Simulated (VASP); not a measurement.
Set up this calculation in VASP 6.6.1, as the native input.

* Task: single point
* Functional: LDA
* Potentials or basis: VASP PAW LDA potentials, release 64 (Ti_sv, Al)
* Cutoff: 500 eV
* k mesh: 14 × 14 × 14
* Occupations: gaussian, width 0.1 eV
* Spin: no spin polarisation
* Dipole correction: no
* Further INCAR settings: ALGO = Normal; EDIFF = 1e-06; NBANDS = 14

The structure of TiAl lies in POSCAR:

```
TiAl
1.0
    3.1790640000      0.0000000000      0.0000000000
    0.0000000000      3.1790640000      0.0000000000
    0.0000000000      0.0000000000      3.1790640000
Ti Al
1 1
Direct
    0.0000000000      0.0000000000      0.0000000000
    0.5000000000      0.5000000000      0.5000000000
```

These files were run (other wordings do the same):

INCAR

```
ALGO     = Normal         # electronic algorithm
EDIFF    = 1E-6           # SCF threshold, eV
ENCUT    = 500            # plane-wave cutoff, eV
GGA      = CA             # functional
GGA_COMPAT= F            
ISIF     = 2              # what is computed and relaxed
ISMEAR   = 0              # smearing method
LASPH    = T              # aspherical terms in the spheres
LCHARG   = F              # write CHGCAR
LREAL    = F              # projectors in reciprocal space
LWAVE    = F              # write WAVECAR
NBANDS   = 14             # bands
NELM     = 120            # most SCF steps
PREC     = Accurate       # precision mode
SIGMA    = 0.1            # smearing width, eV
```

KPOINTS

```
k-points
0
Gamma
  14 14 14
```

Potentials or basis: VASP PAW LDA potentials, release 64 (Ti_sv, Al).

Launch:

```console
$ cat potpaw_LDA.64/Ti_sv/POTCAR potpaw_LDA.64/Al/POTCAR > POTCAR
$ mpirun -np 1 vasp_std > vasp.out
```

It gave:

| Quantity | Value |
| --- | --- |
| Pressure | -5.8 GPa |
| Band gap on the k mesh | zero (an odd number of electrons rules out a gap without spin polarisation) |

Caveat: the cell stands under tension.

It took 13 s on 1 thread of Intel Xeon 8481C (shared host), peak memory 0.16 GiB.
